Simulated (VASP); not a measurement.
CoSi:

```
CELL_PARAMETERS angstrom
4.43085 0.00000 0.00000
0.00000 4.43085 0.00000
0.00000 0.00000 4.43085
ATOMIC_POSITIONS crystal
Co 0.14502 0.14502 0.14502
Co 0.35498 0.85498 0.64502
Co 0.64502 0.35498 0.85498
Co 0.85498 0.64502 0.35498
Si 0.84316 0.84316 0.84316
Si 0.65684 0.15684 0.34316
Si 0.34316 0.65684 0.15684
Si 0.15684 0.34316 0.65684
```

| Quantity | Value |
| --- | --- |
| Program | VASP 6.6.1 |
| Task | relaxation of cell and atoms |
| Functional | PBE |
| Dispersion | D3(BJ) |
| Potentials or basis | VASP PAW PBE potentials, release 64 (Co, Si) |
| Cutoff | 600 eV |
| k mesh | 8 × 8 × 8 |
| Occupations | gaussian, width 0.1 eV |
| Spin | no spin polarisation |

At the start: pressure -7.7 GPa; volume 10.87 Å³/atom.

**Question.** How do energy, volume and symmetry change on relaxing?

**Answer.** Over 8 steps the energy falls by 9.2 meV/atom and the volume is 10.51 Å³/atom (-3.4 %); space group P2_13 (No. 198, to 0.1 Å) before and after.

Step by step:
| step | energy change (eV) | largest force (eV/Å) | pressure (GPa) | volume (Å³) |
| --- | --- | --- | --- | --- |
| 1 | 0.0000 | 0.0048 | -7.67 | 86.99 |
| 2 | 0.0490 | 0.1862 | 11.47 | 80.60 |
| 3 | -0.0716 | 0.0755 | -0.07 | 84.12 |
| 4 | -0.0716 | 0.0771 | 0.08 | 84.07 |
| 5 | -0.0727 | 0.0490 | 0.13 | 84.04 |
| 6 | -0.0731 | 0.0283 | 0.16 | 83.99 |
| 7 | -0.0732 | 0.0165 | 0.08 | 84.00 |
| 8 | -0.0732 | 0.0048 | -0.06 | 84.07 |

Final structure:
```
Co Si
1.0
     4.38076    0.00000    0.00000
     0.00000    4.38076    0.00000
     0.00000    0.00000    4.38076
Co Si
4 4
Cartesian
  0.6401 0.6401 0.6401
  1.5503 3.7407 2.8304
  2.8304 1.5503 3.7407
  3.7407 2.8304 1.5503
  3.6960 3.6960 3.6960
  2.8751 0.6847 1.5056
  1.5056 2.8751 0.6847
  0.6847 1.5056 2.8751
```

Caveat: the run has no spin polarisation.

Time and hardware: the PBE+D3(BJ) cell relaxation behind this (8 atoms in its input) needed 5 min (wall time) on one MPI rank of Intel Xeon Platinum 8559C (Emerald Rapids). The command was `mpirun -np 1 vasp_std > vasp.out`. The host was shared with other jobs, which can slow a run.
